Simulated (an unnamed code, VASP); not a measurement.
# MgO: VASP beside the unnamed code

Contents of INCAR:

```
SYSTEM = MgO
PREC = Accurate
ENCUT = 840
EDIFF = 1E-6
ISMEAR = -1
SIGMA = 5E-4
LREAL = .FALSE.
LASPH = .TRUE.
NELM = 120
ALGO = Normal
ISIF = 2
LWAVE = .FALSE.
LCHARG = .TRUE.
GGA = PE
LELF = .TRUE.
LVHAR = .TRUE.
NBANDS = 15
GGA_COMPAT = .FALSE.
```

File KPOINTS:

```
regular mesh
0
G
  8 8 8
  0 0 0
```

File POSCAR:

```
MgO
1.0
    0.0000000000      2.1782000000      2.1782000000
    2.1782000000      0.0000000000      2.1782000000
    2.1782000000      2.1782000000      0.0000000000
Mg O
1 1
Direct
    0.0000000000      0.0000000000      0.0000000000
    0.5000000000      0.5000000000      0.5000000000
```

Input for the unnamed code:

```yaml
crystal:
  lattice:
    - [0.0, 2.1782, 2.1782]
    - [2.1782, 0.0, 2.1782]
    - [2.1782, 2.1782, 0.0]
  atoms:
    - { symbol: Mg, position: [0.0, 0.0, 0.0] }
    - { symbol: O, position: [0.5, 0.5, 0.5] }
hamiltonian:
  xc: pbe
  pseudopotentials: { kind: paw }
basis:
  ecutwfc: 420
kpoints:
  mp_grid: { grid: [8, 8, 8] }
scf:
  occupations: { method: fermi_dirac, width: 0.0005 }
  lower_state_search: "off"
  algorithm: density_mixing
  max_iter: 100
  mixing: {}
output:
  forces: true
  stress: true
```

Alike in both runs: task single point; functional PBE; k mesh 8 × 8 × 8; occupations fermi-dirac, width 0.0005 eV; no spin polarisation.

|  | VASP | unnamed code |
| --- | --- | --- |
| version | VASP 6.6.1 | unnamed code |
| potentials or method | VASP PAW PBE potentials, release 64 (Mg_sv, O) | PAW, plane waves, scalar-relativistic |
| plane-wave cutoff (eV) | 840 | 420 |
| valence electrons in the cell | 16 | 16 |

VASP gave:

- pressure (GPa): -9.3

Problem. What did the unnamed code give for the same quantities?

Solution. Pressure (GPa): -9.2.

With one functional, cell and mesh, what is left measures potentials, basis and numerics.

Cost of the runs:

- unnamed code: 0.75 s of wall time on 2 threads of an Arm Neoverse N1, started by `dft run input.yaml --threads 2 --pin off --max-ram 5120MiB --backend cpu --events-out ev --progress --plain --runs-dir out`.

Each time is that of a single run on a shared host, so it is rough. A time includes anything else that the run computed. The unnamed code was a development build.
